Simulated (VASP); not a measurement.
# TaSi2: single point with RPBE

Crystal: TaSi2.

```xyz
3
Lattice="4.4075 0.0000 0.0000 -2.2038 3.8170 0.0000 0.0000 0.0000 2.6489" Properties=species:S:1:pos:R:3 pbc="T T T"
Ta    0.0000    0.0000    0.0000
Si    2.2038    1.2723    1.3245
Si    0.0000    2.5447    1.3245
```

- Program: VASP 6.6.1
- Task: single point
- Functional: RPBE
- Potentials or basis: VASP PAW PBE potentials, release 64 (Ta_pv, Si)
- Cutoff: 500 eV
- k mesh: 12 × 12 × 18
- Occupations: gaussian, width 0.1 eV
- Spin: no spin polarisation

| Property | Result |
| --- | --- |
| Pressure | 2.1 GPa |
| Band gap on the k mesh | zero (an odd number of electrons rules out a gap without spin polarisation) |

Stress tensor (GPa, compression positive):
```
2.01 0.00 0.00
0.00 2.01 0.00
0.00 0.00 2.40
```

Levels at points of the mesh, in eV from the Fermi level:
| k point | band 6 | band 7 | band 8 | band 9 | band 10 | band 11 | band 12 | band 13 | band 14 | band 15 |
| --- | --- | --- | --- | --- | --- | --- | --- | --- | --- | --- |
| (0.00, 0.00, 0.00) | -5.94 | -5.19 | -3.69 | -0.99 | -0.99 | 3.70 | 3.70 | 4.65 | 4.65 | 5.71 |
| (0.50, 0.00, 0.00) | -5.58 | -5.37 | -2.07 | -1.51 | 2.72 | 3.05 | 3.22 | 3.53 | 5.30 | 5.87 |
| (0.00, 0.00, 0.50) | -3.84 | -3.84 | -1.48 | -1.48 | -1.16 | -1.16 | -0.99 | 0.58 | 6.59 | 6.80 |
| (0.50, 0.00, 0.50) | -5.30 | -5.21 | -5.13 | 0.08 | 0.68 | 0.95 | 1.73 | 2.07 | 2.48 | 4.77 |

Wall time 2.7 min on 1 thread of Intel Xeon 8481C (shared host), peak memory 0.25 GiB.

Caveat: the PAW data sets were made with another functional, which shifts forces and pressure a little; spin-orbit coupling is left out, which moves the levels of the heavy elements; an odd number of electrons without spin polarisation forces a metal; a magnetic or distorted state may lie lower.
